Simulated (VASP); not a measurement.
## CoSn3: single point with r2SCAN

The system is CoSn3.

```
Sn Co
1.0
     0.00000    3.47931    3.47931
     3.47931    0.00000    3.47931
     3.47931    3.47931    0.00000
Sn Co
3 1
Cartesian
  1.7397 1.7397 1.7397
  5.2190 5.2190 5.2190
  3.4793 3.4793 3.4793
  0.0000 0.0000 0.0000
```

```
Program                : VASP 6.6.1
Task                   : single point
Functional             : r2SCAN
Potentials or basis    : VASP PAW PBE potentials, release 64 (Sn_d, Co)
Cutoff                 : 520 eV
k mesh                 : 10 × 10 × 10
Occupations            : gaussian, width 0.1 eV
Spin                   : collinear spin, ferromagnetic start
Starting moments       : [0.0, 0.0, 0.0, 2.0] μB
Dipole correction      : no
Further INCAR settings : ALGO = Normal; EDIFF = 1e-07; NBANDS = 38
```

The pressure is 3.9 GPa, the net moment is 1.25 μB per cell and the site moments are Sn -0.09, +0.02 (each value once); Co +1.66 μB. The valence electrons inside the program's atomic spheres are Sn 12.29, 12.32 (each value once); Co 7.88.

Levels at points of the mesh, in eV from the Fermi level:
Spin up:
```
           k point  band 22  band 23  band 24  band 25  band 26  band 27  band 28  band 29  band 30  band 31
(0.00, 0.00, 0.00)    -2.04    -2.04    -1.18    -1.18    -1.18    -0.08    -0.08    -0.08     1.87     1.87
(0.50, 0.00, 0.00)    -2.34    -2.34    -1.10    -1.10    -0.93    -0.93    -0.60     3.92     4.17     5.32
(0.50, 0.50, 0.00)    -2.54    -2.54    -1.97    -1.80    -1.68     4.31     4.31     4.71     5.27     5.27
```
Spin down:
```
           k point  band 23  band 24  band 25  band 26  band 27  band 28
(0.00, 0.00, 0.00)    -1.09    -1.09    -0.91    -0.91     1.57     1.57
(0.50, 0.00, 0.00)    -1.36    -0.52    -0.52     0.62     0.63     1.09
(0.50, 0.50, 0.00)    -0.46    -0.14    -0.14     0.88     4.48     4.48
```

Run time: 5.9 min on 2 MPI ranks on Intel(R) Xeon(R) 6975P-C (Granite Rapids) (shared host), peak memory 0.45 GiB a rank.

Caveat: the cell stands under pressure; the PAW data sets were made with another functional, which shifts forces and pressure a little; spin-orbit coupling is left out, which moves the levels of the heavy elements.
